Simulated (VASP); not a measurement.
SiB6: single point with PBE

Crystal: SiB6.

```
CELL_PARAMETERS angstrom
2.92383 1.68808 2.49660
-2.92383 1.68808 2.49660
0.00000 -3.37615 2.49660
ATOMIC_POSITIONS crystal
Si 0.12990 0.12990 0.12990
B 0.48817 0.48817 0.17839
B 0.47059 0.47059 0.77452
B 0.77452 0.47059 0.47059
B 0.17839 0.48817 0.48817
B 0.48817 0.17839 0.48817
B 0.47059 0.77452 0.47059
```

```yaml
Program: VASP 6.6.1
Task: single point
Functional: PBE
Potentials_or_basis: VASP PAW PBE potentials, release 64 (Si, B)
Cutoff: 500 eV
k_mesh: 6 × 6 × 6
Occupations: gaussian, width 0.2 eV
Spin: no spin polarisation
```

| Quantity | Value |
| --- | --- |
| Pressure | 0.0 GPa |
| Largest force | 0.029 eV/Å |
| Band gap on the k mesh | 0.03 eV |

Forces in eV/Å, atoms in the order of the input:
```
Si   0.000  0.000  0.020
B    0.000  0.012 -0.018
B    0.000 -0.027  0.012
B    0.023  0.013  0.012
B   -0.010 -0.006 -0.018
B    0.010 -0.006 -0.018
B   -0.023  0.013  0.012
```

Stress tensor (GPa, compression positive):
```
 0.01  0.00  0.00
 0.00  0.01  0.00
 0.00  0.00 -0.07
```

Levels at points of the mesh, in eV from the valence-band top:
| k point | band 7 | band 8 | band 9 | band 10 | band 11 | band 12 | band 13 | band 14 | band 15 | band 16 |
| --- | --- | --- | --- | --- | --- | --- | --- | --- | --- | --- |
| (0.00, 0.00, 0.00) | -5.46 | -1.53 | -0.47 | -0.05 | -0.05 | 1.59 | 1.59 | 3.30 | 4.49 | 4.49 |
| (0.50, 0.00, 0.00) | -3.42 | -2.22 | -2.13 | -1.49 | 0.00 | 0.03 | 3.36 | 4.16 | 4.83 | 6.24 |
| (0.50, 0.50, 0.00) | -2.52 | -2.43 | -1.63 | -1.49 | -0.93 | 1.92 | 2.20 | 4.70 | 5.85 | 6.17 |
| (0.50, 0.50, 0.50) | -4.61 | -1.71 | -1.30 | -1.30 | -0.64 | 4.94 | 4.95 | 4.95 | 7.19 | 7.19 |

Wall time 34 s on 1 thread of Intel Xeon 8481C, on a shared host, peak memory 0.18 GiB.

Caveat: the smearing spreads over this small gap. A k mesh can miss the band edges.
